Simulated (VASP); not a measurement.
Write the native input for VASP 6.6.1 that does the following.

```yaml
Task: single point
Functional: PBE
Potentials_or_basis: VASP PAW PBE potentials, release 64 (K_sv, Sn_d, Sb)
Cutoff: 400 eV
k_mesh: 2 × 2 × 1
Occupations: fermi-dirac, width 0.05 eV
Spin: no spin polarisation
Dipole_correction: no
Further_INCAR_settings: ALGO = Normal; EDIFF = 1e-06; NBANDS = 122
```

The structure of K8Sn7Sb8 (a cell with a defect) lies in POSCAR:

```
K8Sn7Sb8
1.0
    4.3865000000      7.5976400000      0.0000000000
   -4.3865000000      7.5976400000      0.0000000000
    0.0000000000      0.0000000000     13.2512620000
K Sn Sb
8 7 8
Direct
    0.1579779476      0.1460727840      0.7070291871
    0.2953807805      0.3479992691      0.2065158020
    0.1582911606      0.6925993790      0.7092275438
    0.3594868144      0.8164538724      0.1918954587
    0.6260731347      0.1888543954      0.7028453592
    0.8285963468      0.3173338368      0.1987410709
    0.6917329934      0.6575362534      0.7023572547
    0.8311577654      0.8572067794      0.1985968582
    0.0559643625     -0.0218865436     -0.0042325780
   -0.0189367147      0.0066055171      0.4988335451
   -0.0389031451      0.5226046629      0.0059692428
    0.0100879939      0.4930071778      0.4957108991
    0.5902679774      0.2090104828      0.0056162953
    0.4955367910     -0.0074092935      0.4986617124
    0.4962220583      0.5126647803      0.4985444405
    0.1629180183      0.1561948905      0.3887610855
    0.2763877998      0.3578700750      0.8842628725
    0.1638703390      0.6755796744      0.3882834707
    0.3918351395      0.8005657903      0.8980792924
    0.6461215503      0.1772242518      0.3915361420
    0.8160462161      0.3229204894      0.9010868550
    0.6757405435      0.6630684814      0.3856706629
    0.8146269498      0.8697212163      0.9027242085
```

One way to write it, as run:

INCAR

```
SYSTEM = K8Sn7Sb8
PREC = Accurate ; ENCUT = 400
EDIFF = 1E-6 ; ISMEAR = -1
SIGMA = 0.05 ; LREAL = .False.
LASPH = .True. ; NELM = 120
ALGO = Normal ; ISIF = 2
LWAVE = .False. ; LCHARG = .False.
GGA = PE ; NBANDS = 122
GGA_COMPAT = .False.
```

KPOINTS

```
regular mesh
0
Gamma
  2 2 1
  0 0 0
```

Potentials or basis: VASP PAW PBE potentials, release 64 (K_sv, Sn_d, Sb).

Launch:

```console
$ cat potpaw_PBE.64/K_sv/POTCAR potpaw_PBE.64/Sn_d/POTCAR potpaw_PBE.64/Sb/POTCAR > POTCAR
$ mpirun -np 1 vasp_std > vasp.out
```

Results of the run:

- Pressure: 0.4 GPa
- Largest force: 0.040 eV/Å
- Band gap on the k mesh: zero (bands 105 and 106 overlap by 0.01 eV)

Caveat: the k points lie up to 0.47 Å⁻¹ apart; spin-orbit coupling is left out, which moves the levels of the heavy elements.

Run time: 15 min on 1 thread of Intel Xeon 8259CL, on a shared host, peak memory 0.76 GiB.
